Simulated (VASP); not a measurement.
Here is a VASP 6.6.1 calculation.

INCAR

```
SYSTEM = RbTlS
PREC = Accurate ; ENCUT = 500
EDIFF = 1E-6 ; ISMEAR = 0
SIGMA = 0.15 ; LREAL = .FALSE.
LASPH = .TRUE. ; NELM = 120
ALGO = Normal ; ISIF = 2
LWAVE = .FALSE. ; LCHARG = .FALSE.
GGA = PE ; NBANDS = 21
GGA_COMPAT = .FALSE.
```

KPOINTS

```
Automatic mesh
0
G
  3 3 3
  0 0 0
```

File POSCAR:

```
RbTlS
1.0
    5.0754251579      0.0000000000      0.0000000000
   -2.5377125790      4.3954471218      0.0000000000
    0.0000000000      0.0000000000      4.9253755114
Rb Tl S
1 1 1
Direct
    0.0000000000      0.0000000000      0.0000000000
    0.6666666667      0.3333333333      0.5000000000
    0.3333333333      0.6666666667      0.5000000000
```

Potentials or basis: VASP PAW PBE potentials, release 64 (Rb_sv, Tl_d, S).

Run with:

```sh
$ cat potpaw_PBE.64/Rb_sv/POTCAR potpaw_PBE.64/Tl_d/POTCAR potpaw_PBE.64/S/POTCAR > POTCAR
$ mpirun -np 1 vasp_std > vasp.out
```

(1) What does it give for the pressure?

(2) Estimate the band gap on the k mesh.

Results:

(1) 0.2 GPa.

(2) 0.58 eV.

Caveat: the k points lie up to 0.48 Å⁻¹ apart; spin-orbit coupling is left out, which moves the levels of the heavy elements; an odd mesh through Γ misses points on the zone boundary, where band edges can lie.

Run time: the PBE single point behind this (3 atoms in its input) took 10 s of wall time on one MPI rank of Intel Xeon 6975P-C (Granite Rapids). The host was shared with other jobs.
